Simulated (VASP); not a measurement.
# AlP (F-43m) in VASP: notebook

AlP is run at these levels: r2SCAN; tasks: elastic constants.

All numbers are computed with VASP 6.6.1; they aren't measurements. Logs are shortened: lines on timing, memory, paths and dates and some standing lists are left out, and cuts for length are marked.

## Step 1: The cell of the first run

The structure is cubic, space group F-43m (No. 216). Conventional cell: a = 5.404 Å, b = 5.404 Å, c = 5.404 Å, α = 90.00°, β = 90.00°, γ = 90.00°. Within 3.1 Å of Al (site symmetry -43m) lie 4 P at 2.34 Å. P (site symmetry -43m) has 4 Al at 2.34 Å within 3.1 Å.

## Step 2: Elastic constants, r2SCAN

File INCAR:

```
SYSTEM = AlP
PREC = Accurate
ENCUT = 550
EDIFF = 1E-8
ISMEAR = 0
SIGMA = 0.01
LREAL = .False.
LASPH = .True.
NELM = 120
ALGO = Normal
ISIF = 3
LWAVE = .False.
LCHARG = .False.
METAGGA = R2SCAN
LMIXTAU = .True.
NBANDS = 11
IBRION = 6
NFREE = 2
POTIM = 0.015
NSW = 1
GGA_COMPAT = .False.
```

File KPOINTS:

```
regular mesh
0
Gamma
  8 8 8
  0 0 0
```

File POSCAR:

```
AlP
1.0
    0.0000000000      2.7021207541      2.7021207541
    2.7021207541      0.0000000000      2.7021207541
    2.7021207541      2.7021207541      0.0000000000
Al P
1 1
Direct
    0.0000000000      0.0000000000      0.0000000000
    0.7500000000      0.7500000000      0.7500000000
```

Potentials or basis: VASP PAW PBE potentials, release 64 (Al, P).

The run is started by

```
cat potpaw_PBE.64/Al/POTCAR potpaw_PBE.64/P/POTCAR > POTCAR
mpirun -np 1 vasp_std > vasp.out
```

OUTCAR:

```text
SYSTEM = AlP
   PREC = Accurate
   ENCUT = 550
   EDIFF = 1E-8
   ISMEAR = 0
   LREAL = .False.
   LASPH = .True.
   NELM = 120
   ISIF = 3
   METAGGA = R2SCAN
   IBRION = 6
   NFREE = 2
   POTIM = 0.015
   NSW = 1

 ion  position               nearest neighbor table
   1  0.000  0.000  0.000-   2 2.34   2 2.34   2 2.34   2 2.34
   2  0.750  0.750  0.750-   1 2.34   1 2.34   1 2.34   1 2.34

  LATTYP: Found a face centered cubic cell.
 ALAT       =     5.4042415082

  Lattice vectors:

 A1 = (   0.0000000000,   2.7021207541,   2.7021207541)
 A2 = (   2.7021207541,   0.0000000000,   2.7021207541)
 A3 = (   2.7021207541,   2.7021207541,   0.0000000000)

Analysis of symmetry for initial positions (statically):
=====================================================================
 Subroutine PRICEL returns:
 Original cell was already a primitive cell.

 Routine SETGRP: Setting up the symmetry group for a
 face centered cubic supercell.

 Subroutine GETGRP returns: Found 24 space group operations
 (whereof 24 operations were pure point group operations)
 out of a pool of 48 trial point group operations.

The static configuration has the point symmetry T_d .

Analysis of symmetry for dynamics (positions and initial velocities):
=====================================================================
 Subroutine PRICEL returns:
 Original cell was already a primitive cell.

 Routine SETGRP: Setting up the symmetry group for a
 face centered cubic supercell.

 Subroutine GETGRP returns: Found 24 space group operations
 (whereof 24 operations were pure point group operations)
 out of a pool of 48 trial point group operations.

The dynamic configuration has the point symmetry T_d .

 Subroutine INISYM returns: Found 24 space group operations
 (whereof 24 operations are pure point group operations),
 and found     1 'primitive' translations

----------------------------------------------------------------------------------------

                                     Primitive cell

  volume of cell :      39.4588

  direct lattice vectors                    reciprocal lattice vectors
     0.000000000  2.702120754  2.702120754    -0.185039843  0.185039843  0.185039843
     2.702120754  0.000000000  2.702120754     0.185039843 -0.185039843  0.185039843
     2.702120754  2.702120754  0.000000000     0.185039843  0.185039843 -0.185039843

  length of vectors
     3.821375818  3.821375818  3.821375818     0.320498409  0.320498409  0.320498409

  position of ions in fractional coordinates (direct lattice)
     0.000000000  0.000000000  0.000000000
     0.750000000  0.750000000  0.750000000

  ion indices of the primitive-cell ions
   primitive index   ion index
                 1           1
                 2           2

----------------------------------------------------------------------------------------

 KPOINTS: regular mesh

Automatic generation of k-mesh.
 Grid dimensions read from file:
 generate k-points for:    8    8    8

 Generating k-lattice:

  Cartesian coordinates                     Fractional coordinates (reciprocal lattice)
[... 107 lines left out ...]
  ---------------------------------------------------
  free energy    TOTEN  =       -17.19266597 eV

  energy without entropy =      -17.19266597  energy(sigma->0) =      -17.19266597

------------------------ aborting loop because EDIFF is reached ----------------------------------------

  FORCE on cell =-STRESS in cart. coord.  units (eV):
  Direction    XX          YY          ZZ          XY          YZ          ZX
  --------------------------------------------------------------------------------------
  -------------------------------------------------------------------------------------
  Total        0.9114048      0.9114048      0.9114048      0.0000000      0.0000000     -0.0000000
  in kB       37.0064690     37.0064690     37.0064690      0.0000000      0.0000000     -0.0000000
  external PRESSURE =      37.0064690 kB  Pullay stress =       0.0000000 kB
[... 89 lines left out ...]
  FREE ENERGIE OF THE ION-ELECTRON SYSTEM (eV)
  ---------------------------------------------------
  free  energy   TOTEN  =       -17.1748034141 eV

  energy  without entropy=      -17.1748034141  energy(sigma->0) =      -17.17480341

[... ionic steps 4 to 14 ...]

--------------------------------------- Ionic step       15  -------------------------------------------

 number of electron       7.9999999 magnetization

------------------------ aborting loop because EDIFF is reached ----------------------------------------
[... 67 lines left out ...]
--------------------------------------- Ionic step       17  -------------------------------------------

 number of electron       8.0000000 magnetization

 Free energy of the ion-electron system (eV)
  ---------------------------------------------------
  ext. energy  EPLUGINS =         0.00000000
  ---------------------------------------------------
  free energy    TOTEN  =       -17.19139911 eV

  energy without entropy =      -17.19139911  energy(sigma->0) =      -17.19139911

 E-fermi :   4.7872     XC(G=0):  -9.7534

 val. band max:        4.7372961121   @ k =   0.0000   0.0000   0.0000
 cond. band min:       6.5436196996   @ k =   0.0000   0.5000   0.5000
 fundamental gap:      1.8063235875
 Fermi energy:         4.7871921706

 k-point     1 :       0.0000    0.0000    0.0000
  band No.  band energies     occupation
      1      -7.4799      2.00000
      2       4.6488      2.00000
      3       4.6937      2.00000
      4       4.7373      2.00000
      5       8.9818      0.00000
      6       9.7006      0.00000
      7       9.7156      0.00000
      8       9.7320      0.00000
      9      14.0374      0.00000
     10      14.0388      0.00000
     11      16.1369      0.00000
[... 309 lines left out ...]
 k-point    24 :      -0.3750    0.2500    0.1250
  band No.  band energies     occupation
      1      -5.3209      2.00000
      2      -0.6985      2.00000
      3       1.9749      2.00000
      4       3.0963      2.00000
      5       9.0727      0.00000
      6       9.7468      0.00000
      7      12.2330      0.00000
      8      13.1202      0.00000
      9      14.5506      0.00000
     10      17.0702      0.00000
     11      18.5109      0.00000

 [... further k-points ...]
[... 5 lines left out ...]
  --------------------------------------------------------------------------------------
  -------------------------------------------------------------------------------------
  Total        0.9111722      0.9147433      0.9147433      0.0000000     -0.1466057      0.0000000
  in kB       36.9970237     37.1420230     37.1420230      0.0000000     -5.9527421      0.0000000
  external PRESSURE =      37.0936899 kB  Pullay stress =       0.0000000 kB
[... 17 lines left out ...]
  FREE ENERGIE OF THE ION-ELECTRON SYSTEM (eV)
  ---------------------------------------------------
  free  energy   TOTEN  =       -17.1913991059 eV

  energy  without entropy=      -17.1913991059  energy(sigma->0) =      -17.19139911

 INTERNAL STRAIN TENSORS FROM STRAINED CELLS
 ============================================

 INTERNAL STRAIN TENSOR FOR ION    1 for displacements in x,y,z  (eV/Angst):
          X           Y           Z          XY          YZ          ZX
  --------------------------------------------------------------------------------
  x    -0.00000    -0.00000     0.00000    -0.00000    -9.74415     0.00000
  y    -0.00000     0.00000     0.00000    -0.00000     0.00000    -9.74373
  z    -0.00000    -0.00000     0.00000    -9.74364     0.00000     0.00000

 INTERNAL STRAIN TENSORS FROM DISPLACED ATOMS
 ============================================

 INTERNAL STRAIN TENSOR FOR ION    1 for displacements in x,y,z  (eV/Angst):
          X           Y           Z          XY          YZ          ZX
  --------------------------------------------------------------------------------
  x     0.00000    -0.00000    -0.00000     0.00000    -9.71295     0.00000
  y     0.00000     0.00000     0.00000     0.00000     0.00000    -9.71295
  z    -0.00000    -0.00000     0.00000    -9.71295     0.00000     0.00000

 INTERNAL STRAIN TENSOR FOR ION    2 for displacements in x,y,z  (eV/Angst):
          X           Y           Z          XY          YZ          ZX
  --------------------------------------------------------------------------------
  x     0.00000    -0.00000    -0.00000     0.00000     9.77431     0.00000
  y    -0.00000     0.00000    -0.00000     0.00000     0.00000     9.77431
  z    -0.00000    -0.00000     0.00000     9.77431     0.00000     0.00000

 Eigenvectors and eigenvalues of the dynamical matrix
 ----------------------------------------------------

   1 f  =   13.800917 THz    86.713716 2PiTHz  460.349025 cm-1    57.075979 meV
             X         Y         Z           dx          dy          dz
      0.000000  0.000000  0.000000    -0.724363   -0.084527    0.000000
      4.053181  4.053181  4.053181     0.679606    0.079304   -0.000000
[... 21 lines left out ...]
   6 f/i=    0.036001 THz     0.226198 2PiTHz    1.200848 cm-1     0.148886 meV
             X         Y         Z           dx          dy          dz
      0.000000  0.000000  0.000000     0.171628   -0.511316   -0.421015
      4.053181  4.053181  4.053181     0.182931   -0.544989   -0.448742

--------------------------------------------------------------------------------------------------------

 ELASTIC MODULI CONTR FROM IONIC RELAXATION (kBar)
 Direction    XX          YY          ZZ          XY          YZ          ZX
 --------------------------------------------------------------------------------
 XX          -0.0000     -0.0000     -0.0000      0.0000      0.0000      0.0000
 YY          -0.0000     -0.0000     -0.0000      0.0000      0.0000      0.0000
 ZZ          -0.0000     -0.0000     -0.0000     -0.0000      0.0000      0.0000
 XY           0.0000      0.0000     -0.0000   -342.9073      0.0000      0.0000
 YZ           0.0000      0.0000      0.0000      0.0000   -342.9073     -0.0000
 ZX           0.0000      0.0000      0.0000      0.0000     -0.0000   -342.9073
 --------------------------------------------------------------------------------

 TOTAL ELASTIC MODULI (kBar)
 Direction    XX          YY          ZZ          XY          YZ          ZX
 --------------------------------------------------------------------------------
 XX        1480.3483    790.9960    790.9960      0.0000      0.0000      0.0000
 YY         790.9960   1480.3483    790.9960      0.0000      0.0000      0.0000
 ZZ         790.9960    790.9960   1480.3483      0.0000      0.0000      0.0000
 XY           0.0000      0.0000      0.0000    691.2523      0.0000      0.0000
 YZ           0.0000      0.0000      0.0000      0.0000    691.2523     -0.0000
 ZX           0.0000      0.0000      0.0000      0.0000     -0.0000    691.2523
 --------------------------------------------------------------------------------
```

Run time: 68 min. Hardware: 1 thread of Intel Xeon 8259CL, shared host; peak memory 0.27 GiB.

What came out:

| Quantity | Value |
| --- | --- |
| Elastic constants C11, C12, C44 | 152, 83, 69 GPa |
| Voigt bulk modulus | 106 GPa |
| Highest phonon frequency at Γ, LO-TO splitting left out | 460 cm⁻¹ |

Phonon frequencies in cm⁻¹ (negative: imaginary):
```csv
q point,frequencies
"(0.000, 0.000, 0.000)",-1 -1 -1 460 460 460
```

Elastic tensor in Voigt notation (GPa, in the Cartesian axes of the cell as first typed):
```
152  83  83   0   0   0
 83 152  83   0   0   0
 83  83 152   0   0   0
  0   0   0  69   0   0
  0   0   0   0  69   0
  0   0   0   0   0  69
```

Clamped-ion elastic tensor (GPa):
```
152  83  83   0   0   0
 83 152  83   0   0   0
 83  83 152   0   0   0
  0   0   0 103   0   0
  0   0   0   0 103   0
  0   0   0   0   0 103
```

Pressure term: the cell is under a pressure of 3.7 GPa, the mean of the first three numbers on the first "in kB" line of OUTCAR. By the convention of its IBRION = 6 tables, VASP leaves the pressure out of the nine constants of the upper-left block (C11, C12, …, C33). The slopes of stress against strain, which give the moduli and decide stability, include it. So 3.7 GPa was added to those nine, and the others, such as C44, are unchanged. That makes C11 152 GPa in place of 148, and the Voigt bulk modulus 106 GPa in place of 102. The table in the OUTCAR excerpt is as VASP printed it.

Caveat: the cell is under stress, which shifts elastic constants; the PAW data sets were made with another functional, which shifts forces and pressure a little.

## Step 3: Elastic constants, r2SCAN

This run uses another cell than the first one, of 19.21 Å³/atom.

File INCAR:

```
SYSTEM = AlP
  ALGO = Normal
  EDIFF = 1E-8
  ENCUT = 550
  GGA_COMPAT = .FALSE.
  IBRION = 6
  ISIF = 3
  ISMEAR = 0
  LASPH = .TRUE.
  LCHARG = .FALSE.
  LMIXTAU = .TRUE.
  LREAL = .FALSE.
  LWAVE = .FALSE.
  METAGGA = R2SCAN
  NELM = 120
  NFREE = 2
  NSW = 1
  POTIM = 0.015
  PREC = Accurate
  SIGMA = 0.01
```

File KPOINTS:

```
k-points
0
G
  8 8 8
  0 0 0
```

File POSCAR:

```
AlP
1.0
    0.0000000000      2.6784087472      2.6784087472
    2.6784087472      0.0000000000      2.6784087472
    2.6784087472      2.6784087472      0.0000000000
Al P
1 1
Direct
    0.0000000000      0.0000000000      0.0000000000
    0.7500000000      0.7500000000      0.7500000000
```

Potentials or basis: VASP PAW PBE potentials, release 64 (Al, P).

The run is started by

```
cat potpaw_PBE.64/Al/POTCAR potpaw_PBE.64/P/POTCAR > POTCAR
mpirun -np 1 vasp_std > vasp.out
```

Wall time 25 min (1 thread of AMD EPYC 9R45 (Zen 5), shared host); peak memory 0.23 GiB.

The run converged. Its results:

```yaml
Elastic_constants_C11_C12_C44: 162, 95, 70 GPa
Voigt_bulk_modulus: 117 GPa
Highest_phonon_frequency_at_Γ_LO-TO_splitting_left_out: 475 cm⁻¹
```

Phonon frequencies in cm⁻¹ (negative: imaginary):
```csv
q point,frequencies
"(0.000, 0.000, 0.000)",-1 -1 -1 475 475 475
```

Elastic tensor in Voigt notation (GPa, in the Cartesian axes of the cell as first typed):
```
162  95  95   0   0   0
 95 162  95   0   0   0
 95  95 162   0   0   0
  0   0   0  70   0   0
  0   0   0   0  70   0
  0   0   0   0   0  70
```

Clamped-ion elastic tensor (GPa):
```
162  95  95   0   0   0
 95 162  95   0   0   0
 95  95 162   0   0   0
  0   0   0 112   0   0
  0   0   0   0 112   0
  0   0   0   0   0 112
```

Pressure term: here the cell is under a pressure of 6.6 GPa, so 6.6 GPa was added to the nine constants of the upper-left block (C11, C12, …, C33). That makes C11 162 GPa in place of 155, and the Voigt bulk modulus 117 GPa in place of 110.

Caveat: the cell is under stress, which shifts elastic constants; the PAW data sets were made with another functional, which shifts forces and pressure a little.

(Continued in part 2 of 2.)
